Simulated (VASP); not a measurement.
# PbSe (Fm-3m) in VASP: single point with PBE

Aim: the single point of PbSe with PBE.

Everything below comes from runs of VASP 6.6.1. Logs are shortened: lines on timing, memory, paths and dates and some standing lists are left out, and cuts for length are marked.

## (1) The cell of the first run

The structure is cubic, space group Fm-3m (No. 225). The conventional cell has a = 6.218 Å, b = 6.218 Å, c = 6.218 Å, α = 90.00°, β = 90.00°, γ = 90.00°. Within 4.1 Å of Pb (site symmetry m-3m) lie 6 Se at 3.11 Å. Se (site symmetry m-3m) has 6 Pb at 3.11 Å within 4.1 Å.

## (2) Single point, PBE

File INCAR:

```
SYSTEM = PbSe
PREC     = Accurate       ! precision mode
ENCUT    = 500            ! plane-wave cutoff, eV
EDIFF    = 1E-6           ! SCF threshold, eV
ISMEAR   = 0              ! smearing method
SIGMA    = 0.01           ! smearing width, eV
LREAL    = .FALSE.        ! projectors in reciprocal space
LASPH    = .TRUE.         ! aspherical terms in the spheres
NELM     = 120            ! most SCF steps
ALGO     = Normal         ! electronic algorithm
ISIF     = 2              ! what is computed and relaxed
LWAVE    = .FALSE.        ! write WAVECAR
LCHARG   = .FALSE.        ! write CHGCAR
GGA      = PE             ! functional
NBANDS   = 17             ! bands
GGA_COMPAT= .FALSE.
```

File KPOINTS:

```
Automatic mesh
0
G
  10 10 10
  0 0 0
```

File POSCAR:

```
PbSe
1.0
    0.0000000000      3.1088963744      3.1088963744
    3.1088963744      0.0000000000      3.1088963744
    3.1088963744      3.1088963744      0.0000000000
Pb Se
1 1
Direct
    0.0000000000      0.0000000000      0.0000000000
    0.5000000000      0.5000000000      0.5000000000
```

Potentials or basis: VASP PAW PBE potentials, release 64 (Pb_d, Se).

Started as:

```sh
$ cat potpaw_PBE.64/Pb_d/POTCAR potpaw_PBE.64/Se/POTCAR > POTCAR
$ mpirun -np 1 vasp_std > vasp.out
```

OUTCAR:

```text
SYSTEM = PbSe
   PREC = Accurate
   ENCUT = 500
   EDIFF = 1E-6
   ISMEAR = 0
   LREAL = .FALSE.
   LASPH = .TRUE.
   NELM = 120
   ISIF = 2
   GGA = PE

 ion  position               nearest neighbor table
   1  0.000  0.000  0.000-   2 3.11   2 3.11   2 3.11   2 3.11   2 3.11   2 3.11
   2  0.500  0.500  0.500-   1 3.11   1 3.11   1 3.11   1 3.11   1 3.11   1 3.11

  LATTYP: Found a face centered cubic cell.
 ALAT       =     6.2177927488

  Lattice vectors:

 A1 = (   0.0000000000,   3.1088963744,   3.1088963744)
 A2 = (   3.1088963744,   0.0000000000,   3.1088963744)
 A3 = (   3.1088963744,   3.1088963744,   0.0000000000)

Analysis of symmetry for initial positions (statically):
=====================================================================
 Subroutine PRICEL returns:
 Original cell was already a primitive cell.

 Routine SETGRP: Setting up the symmetry group for a
 face centered cubic supercell.

 Subroutine GETGRP returns: Found 48 space group operations
 (whereof 48 operations were pure point group operations)
 out of a pool of 48 trial point group operations.

The static configuration has the point symmetry O_h .

Analysis of symmetry for dynamics (positions and initial velocities):
=====================================================================
 Subroutine PRICEL returns:
 Original cell was already a primitive cell.

 Routine SETGRP: Setting up the symmetry group for a
 face centered cubic supercell.

 Subroutine GETGRP returns: Found 48 space group operations
 (whereof 48 operations were pure point group operations)
 out of a pool of 48 trial point group operations.

The dynamic configuration has the point symmetry O_h .

 Subroutine INISYM returns: Found 48 space group operations
 (whereof 48 operations are pure point group operations),
 and found     1 'primitive' translations

----------------------------------------------------------------------------------------

                                     Primitive cell

  volume of cell :      60.0964

  direct lattice vectors                    reciprocal lattice vectors
     0.000000000  3.108896374  3.108896374    -0.160828776  0.160828776  0.160828776
     3.108896374  0.000000000  3.108896374     0.160828776 -0.160828776  0.160828776
     3.108896374  3.108896374  0.000000000     0.160828776  0.160828776 -0.160828776

  length of vectors
     4.396643417  4.396643417  4.396643417     0.278563612  0.278563612  0.278563612

  position of ions in fractional coordinates (direct lattice)
     0.000000000  0.000000000  0.000000000
     0.500000000  0.500000000  0.500000000

  ion indices of the primitive-cell ions
   primitive index   ion index
                 1           1
                 2           2

----------------------------------------------------------------------------------------

 KPOINTS: Automatic mesh

Automatic generation of k-mesh.
 Grid dimensions read from file:
 generate k-points for:   10   10   10

 Generating k-lattice:

  Cartesian coordinates                     Fractional coordinates (reciprocal lattice)
    -0.016082878  0.016082878  0.016082878     0.100000000  0.000000000  0.000000000
     0.016082878 -0.016082878  0.016082878     0.000000000  0.100000000  0.000000000
     0.016082878  0.016082878 -0.016082878     0.000000000  0.000000000  0.100000000

  Length of vectors
     0.027856361  0.027856361  0.027856361

  Shift w.r.t. Gamma in fractional coordinates (k-lattice)
     0.000000000  0.000000000  0.000000000

 Subroutine IBZKPT returns following result:
 ===========================================

 Found     47 irreducible k-points:

 Following reciprocal coordinates:
            Coordinates               Weight
  0.000000  0.000000  0.000000      1.000000
  0.100000  0.000000  0.000000      8.000000
  0.200000  0.000000  0.000000      8.000000
  0.300000  0.000000  0.000000      8.000000
  0.400000  0.000000  0.000000      8.000000
  0.500000  0.000000  0.000000      4.000000
[... 16 lines left out ...]
  0.300000  0.300000  0.000000      6.000000
  0.400000  0.300000  0.000000     24.000000
 [... further k-points ...]
   k-points           NKPTS =     47   k-points in BZ     NKDIM =     47   number of bands    NBANDS=     17
   number of dos      NEDOS =    301   number of ions     NIONS =      2
   total plane-waves  NPLWV =  32768
   dimension x,y,z NGX =    32 NGY =   32 NGZ =   32
   dimension x,y,z NGXF=    64 NGYF=   64 NGZF=   64
   ions per type =               1   1
   NGX,Y,Z   is equivalent  to a cutoff of  12.10, 12.10, 12.10 a.u.
   NGXF,Y,Z  is equivalent  to a cutoff of  24.20, 24.20, 24.20 a.u.
 SYSTEM =  PbSe
   PREC   = accura    normal or accurate (medium, high low for compatibility)
   ISTART =      0    job   : 0-new  1-cont  2-samecut
   ICHARG =      2    charge: 1-file 2-atom 10-const
   ISPIN  =      1    spin polarized calculation?
   LNONCOLLINEAR =      F non collinear calculations
   LSORBIT =      F    spin-orbit coupling
   LASPH  =      T    aspherical Exc in radial PAW
   ENCUT  =  500.0 eV  36.75 Ry    6.06 a.u.   8.02  8.02  8.02*2*pi/ulx,y,z
   NELM   =    120;   NELMIN=  2; NELMDL= -5     # of ELM steps
   EDIFF  = 0.1E-05   stopping-criterion for ELM
   LREAL  =      F    real-space projection
[... 7 lines left out ...]
   TEBEG  =    0.0;   TEEND  =   0.0 temperature during run
   PSTRESS=    0.0 pullay stress
   NELECT =      20.0000    total number of electrons
   NUPDOWN=      -1.0000    fix difference up-down
   EMIN   =  10.00;   EMAX   =-10.00  energy-range for DOS
   EFERMI =   0.00;   METHOD = LEGACY
   ISMEAR =     0;   SIGMA  =   0.01  broadening in eV -4-tet -1-fermi 0-gaus
   EFERMI_NEDOS =   21; number of points for ismear=-14 and -15
   IALGO  =     38    algorithm
   IMIX   =      4    mixing-type and parameters
     AMIX     =   0.40;   BMIX     =  1.00
     AMIX_MAG =   1.60;   BMIX_MAG =  1.00
  volume/ion in A,a.u.               =      30.05       202.78
  Fermi-wavevector in a.u.,A,eV,Ry     =   1.134493  2.143881 17.511718  1.287075
  Thomas-Fermi vector in A             =   2.271197
   LORBIT       =      0    0 simple, 1 ext, 2 COOP (PROOUT), +10 PAW based schemes
   GGA     = PE    functional components
   LHFCALC =     F    Hartree Fock is set to
   AEXX    =    0.0000 exact exchange contribution
   IVDW    =     0    specifies the selected vdW correction
   LEPSILON=     F    determine dielectric tensor
   LRPA    =     F    only Hartree local field effects (RPA)
 non-spin polarized calculation
 Gauss-broadening in eV      SIGMA  =   0.01
  energy-cutoff  :      500.00
  volume of cell :       60.10
 maximum number of plane-waves:      1542
   NGX = 17   NGY = 17   NGZ = 17

 number of electron      19.9999995 magnetization

 Free energy of the ion-electron system (eV)
  ---------------------------------------------------
  ext. energy  EPLUGINS =         0.00000000
  ---------------------------------------------------
  free energy    TOTEN  =        -8.19818599 eV

  energy without entropy =       -8.19818599  energy(sigma->0) =       -8.19818599

 E-fermi :   4.5316     XC(G=0):  -9.3151

 val. band max:        4.4675878327   @ k =   0.5000   0.0000   0.0000
 cond. band min:       4.9053157052   @ k =   0.5000   0.0000   0.0000
 fundamental gap:      0.4377278725
 Fermi energy:         4.5316435241

 k-point     1 :       0.0000    0.0000    0.0000
  band No.  band energies     occupation
      1     -12.2662      2.00000
      2     -12.2662      2.00000
      3     -12.2662      2.00000
      4     -12.2600      2.00000
      5     -12.2600      2.00000
      6      -8.7061      2.00000
[... 9 lines left out ...]
     16      11.1172      0.00000
     17      12.6184      0.00000

 k-point     2 :       0.1000    0.0000    0.0000
  band No.  band energies     occupation
      1     -12.2658      2.00000
      2     -12.2651      2.00000
      3     -12.2651      2.00000
      4     -12.2604      2.00000
      5     -12.2604      2.00000
      6      -8.6362      2.00000
[... 9 lines left out ...]
     16      11.3328      0.00000
     17      13.3423      0.00000

 k-point     3 :       0.2000    0.0000    0.0000
  band No.  band energies     occupation
      1     -12.2683      2.00000
      2     -12.2683      2.00000
      3     -12.2649      2.00000
      4     -12.2553      2.00000
      5     -12.2553      2.00000
      6      -8.4378      2.00000
[... 9 lines left out ...]
     16      11.8917      0.00000
     17      14.7384      0.00000

 k-point     4 :       0.3000    0.0000    0.0000
  band No.  band energies     occupation
      1     -12.2740      2.00000
      2     -12.2740      2.00000
      3     -12.2640      2.00000
      4     -12.2471      2.00000
      5     -12.2471      2.00000
      6      -8.1525      2.00000
[... 9 lines left out ...]
     16      12.7444      0.00000
     17      16.0185      0.00000

 k-point     5 :       0.4000    0.0000    0.0000
  band No.  band energies     occupation
      1     -12.2787      2.00000
      2     -12.2787      2.00000
      3     -12.2633      2.00000
      4     -12.2404      2.00000
      5     -12.2404      2.00000
      6      -7.8724      2.00000
[... 9 lines left out ...]
     16      13.8334      0.00000
     17      15.4763      0.00000

 k-point     6 :       0.5000    0.0000    0.0000
  band No.  band energies     occupation
      1     -12.2805      2.00000
      2     -12.2805      2.00000
      3     -12.2630      2.00000
      4     -12.2378      2.00000
      5     -12.2378      2.00000
      6      -7.7477      2.00000
[... 9 lines left out ...]
     16      14.6819      0.00000
     17      14.6819      0.00000
[... 281 lines left out ...]
 k-point    21 :      -0.3000    0.2000    0.0000
  band No.  band energies     occupation
      1     -12.2893      2.00000
      2     -12.2723      2.00000
      3     -12.2579      2.00000
      4     -12.2461      2.00000
      5     -12.2458      2.00000
      6      -7.7886      2.00000
[... 9 lines left out ...]
     16      14.0486      0.00000
     17      15.1610      0.00000

 k-point    22 :      -0.2000    0.2000    0.0000
  band No.  band energies     occupation
      1     -12.2783      2.00000
      2     -12.2718      2.00000
      3     -12.2618      2.00000
      4     -12.2527      2.00000
      5     -12.2460      2.00000
      6      -8.0524      2.00000
[... 9 lines left out ...]
     16      13.9394      0.00000
     17      14.6107      0.00000

 k-point    23 :       0.3000    0.3000    0.0000
  band No.  band energies     occupation
      1     -12.3136      2.00000
      2     -12.2758      2.00000
      3     -12.2497      2.00000
      4     -12.2425      2.00000
      5     -12.2425      2.00000
      6      -7.9569      2.00000
[... 9 lines left out ...]
     16      14.4911      0.00000
     17      14.9838      0.00000

 k-point    24 :       0.4000    0.3000    0.0000
  band No.  band energies     occupation
      1     -12.3267      2.00000
      2     -12.2757      2.00000
      3     -12.2511      2.00000
      4     -12.2385      2.00000
      5     -12.2362      2.00000
      6      -7.7415      2.00000
[... 9 lines left out ...]
     16      15.1657      0.00000
     17      15.8805      0.00000

 [... further k-points ...]

------------------------ aborting loop because EDIFF is reached ----------------------------------------

  FORCE on cell =-STRESS in cart. coord.  units (eV):
  Direction    XX          YY          ZZ          XY          YZ          ZX
  --------------------------------------------------------------------------------------
  -------------------------------------------------------------------------------------
  Total       -0.0058893     -0.0058893     -0.0058893     -0.0000000     -0.0000000      0.0000000
  in kB       -0.1570088     -0.1570088     -0.1570088     -0.0000000     -0.0000000      0.0000000
  external PRESSURE =      -0.1570088 kB  Pullay stress =       0.0000000 kB

 VOLUME and BASIS-vectors are now :
 -----------------------------------------------------------------------------
  energy-cutoff  :      500.00
  volume of cell :       60.10
      direct lattice vectors                 reciprocal lattice vectors
     0.000000000  3.108896374  3.108896374    -0.160828776  0.160828776  0.160828776
     3.108896374  0.000000000  3.108896374     0.160828776 -0.160828776  0.160828776
     3.108896374  3.108896374  0.000000000     0.160828776  0.160828776 -0.160828776

 POSITION                                       TOTAL-FORCE (eV/Angst)
 -----------------------------------------------------------------------------------
      0.00000      0.00000      0.00000        -0.000000      0.000000      0.000000
      3.10890      3.10890      3.10890         0.000000     -0.000000     -0.000000
 -----------------------------------------------------------------------------------
    total drift:                                0.000000     -0.000000     -0.000000

  FREE ENERGIE OF THE ION-ELECTRON SYSTEM (eV)
  ---------------------------------------------------
  free  energy   TOTEN  =        -8.1981859860 eV

  energy  without entropy=       -8.1981859860  energy(sigma->0) =       -8.19818599
```

Wall time 21 s (1 thread of Intel Xeon (Emerald Rapids), shared host); peak memory 0.2 GiB.

Results:

```yaml
Free_energy: -8.1982 eV
Pressure: 0.0 GPa
Band_gap_on_the_k_mesh: 0.44 eV
```

Caveat: spin-orbit coupling is left out, which moves the levels of the heavy elements. A k mesh can miss the band edges.
